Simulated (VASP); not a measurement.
A run of VASP 6.6.1:

INCAR

```
SYSTEM = CaGeH4
ALGO = Normal ; EDIFF = 1E-6
ENCUT = 500 ; GGA = PE
GGA_COMPAT = .False. ; ISIF = 2
ISMEAR = 0 ; LASPH = .True.
LCHARG = .False. ; LREAL = .False.
LWAVE = .False. ; NBANDS = 40
NELM = 120 ; PREC = Accurate
SIGMA = 0.1
```

File KPOINTS:

```
k-points
0
Gamma
  4 4 4
  0 0 0
```

POSCAR

```
CaGeH4
1.0
    4.8961319986      0.0000000000      0.0000000000
    0.0000000000      4.8961319986      0.0000000000
    0.0000000000      0.0000000000      6.1885727217
Ca Ge H
2 2 8
Direct
    0.0000000000      0.0000000000      0.0000000000
    0.5000000000      0.5000000000      0.0000000000
    0.0000000000      0.0000000000      0.5000000000
    0.5000000000      0.5000000000      0.5000000000
    0.3581600000      0.8581600000      0.2835100000
    0.1418400000      0.3581600000      0.2835100000
    0.6418400000      0.1418400000      0.2835100000
    0.8581600000      0.6418400000      0.2835100000
    0.3581600000      0.1418400000      0.7164900000
    0.1418400000      0.6418400000      0.7164900000
    0.6418400000      0.8581600000      0.7164900000
    0.8581600000      0.3581600000      0.7164900000
```

Potentials or basis: VASP PAW PBE potentials, release 64 (Ca_sv, Ge_d, H).

Command:

```sh
$ cat potpaw_PBE.64/Ca_sv/POTCAR potpaw_PBE.64/Ge_d/POTCAR potpaw_PBE.64/H/POTCAR > POTCAR
$ mpirun -np 1 vasp_std > vasp.out
```

Hardware: 1 thread of Intel(R) Xeon(R) 6975P-C (Granite Rapids), on a shared host.

**Question.** How long does it take, and how much memory?

**Answer.** It took 76 s on 1 thread of Intel(R) Xeon(R) 6975P-C (Granite Rapids), with other jobs on the host, peak memory 0.27 GiB. Counts: scf iterations 14, k points 18.
